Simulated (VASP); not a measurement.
Input of a VASP 6.6.1 run:

Contents of INCAR:

```
PREC = Accurate ; ENCUT = 520
EDIFF = 1E-6 ; ISMEAR = -1
SIGMA = 0.02 ; LREAL = F
LASPH = T ; NELM = 80
ALGO = Normal ; ISIF = 2
LWAVE = F ; LCHARG = F
LDIPOL = T ; IDIPOL = 3
DIPOL = 0.5 0.5 0.304 ; GGA = PS
NBANDS = 15
```

Contents of KPOINTS:

```
Automatic mesh
0
Gamma
  12 12 1
```

File POSCAR:

```
SiSeS
1.0
    3.2991939605      0.0000000000      0.0000000000
   -1.6495969802      2.8571857818      0.0000000000
    0.0000000000      0.0000000000     29.5719780424
Si S Se
1 1 1
Direct
    0.3333333333      0.6666666667      0.3064944430
    0.6666666667      0.3333333333      0.3545983541
    0.6666666667      0.3333333333      0.2519337160
```

Potentials or basis: VASP PAW PBE potentials, release 64 (Si, S, Se).

Launch:

```bash
$ cat potpaw_PBE.64/Si/POTCAR potpaw_PBE.64/S/POTCAR potpaw_PBE.64/Se/POTCAR > POTCAR
$ mpirun -np 1 vasp_std > vasp.out
```

Task: Estimate the band gap on the k mesh.

Result: Zero (bands 8 and 9 overlap by 0.74 eV).

Task: Estimate the largest force.

Result: 0.035 eV/Å.

Forces on the atoms (eV/Å):
```
Si   0.000  0.000  0.035
S    0.000  0.000 -0.002
Se   0.000  0.000 -0.033
```

Caveat: the PAW data sets were made with another functional, which shifts forces and pressure a little.

Timing: the PBEsol single point behind this (3 atoms in its input) took 82 s of wall time on one MPI rank of Intel Xeon 6975P-C (Granite Rapids). The host was shared with other jobs.
